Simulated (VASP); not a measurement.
Wanted: the native input for a VASP 6.6.1 run.

* Task: single point
* Functional: HSE06
* Potentials or basis: VASP PAW PBE potentials, release 64 (C, Sr_sv)
* Cutoff: 520 eV
* k mesh: 4 × 4 × 4
* Occupations: fermi-dirac, width 0.02 eV
* Spin: no spin polarisation
* Dipole correction: no
* Grid for exact exchange (PRECFOCK): Normal
* Further INCAR settings: ALGO = Normal; EDIFF = 1e-06; NBANDS = 19
* Share of exact exchange: 0.25
* Screening parameter: 0.2079 1/Å

Sr2C:

```
CELL_PARAMETERS angstrom
0.00000 3.36615 3.36615
3.36615 0.00000 3.36615
3.36615 3.36615 0.00000
ATOMIC_POSITIONS crystal
C 0.00000 0.00000 0.00000
Sr 0.25000 0.25000 0.25000
Sr 0.75000 0.75000 0.75000
```

These files were run (other wordings do the same):

POSCAR

```
Sr2C
1.0
    0.0000000000      3.3661527875      3.3661527875
    3.3661527875      0.0000000000      3.3661527875
    3.3661527875      3.3661527875      0.0000000000
C Sr
1 2
Direct
    0.0000000000      0.0000000000      0.0000000000
    0.2500000000      0.2500000000      0.2500000000
    0.7500000000      0.7500000000      0.7500000000
```

INCAR.step1

```
PREC = Accurate
ENCUT = 520
EDIFF = 1E-5
ISMEAR = -1
SIGMA = 0.02
LREAL = F
LASPH = T
NELM = 100
ALGO = Normal
ISIF = 2
LWAVE = T
GGA = PE
NBANDS = 19
```

INCAR.step2

```
PREC = Accurate
ENCUT = 520
EDIFF = 1E-6
ISMEAR = -1
SIGMA = 0.02
LREAL = F
LASPH = T
NELM = 100
ALGO = Normal
ISIF = 2
LWAVE = F
LCHARG = T
GGA = PE
LHFCALC = T
HFSCREEN = 0.2079
PRECFOCK = Normal
LELF = T
LVHAR = T
ISTART = 1
NBANDS = 19
```

KPOINTS

```
regular mesh
0
Gamma
  4 4 4
```

Potentials or basis: VASP PAW PBE potentials, release 64 (C, Sr_sv).

The run is started by

```bash
$ cat potpaw_PBE.64/C/POTCAR potpaw_PBE.64/Sr_sv/POTCAR > POTCAR
$ cp INCAR.step1 INCAR
$ mpirun -np 1 vasp_std > vasp.out
$ cp INCAR.step2 INCAR
$ mpirun -np 1 vasp_std > vasp.out
```

Results of the run:

* Pressure: 0.2 GPa
* Band gap on the k mesh: 0.35 eV (least direct gap 0.40 eV)

Caveat: the structure was generated, so it needn't be the stable form of Sr2C; the PAW data sets were made with another functional, which shifts forces and pressure a little.

Wall time 21 min on 1 thread of Intel(R) Xeon(R) Platinum 8259CL CPU @ 2.50GHz (Skylake/Cascade Lake) (shared host), peak memory 0.33 GiB.
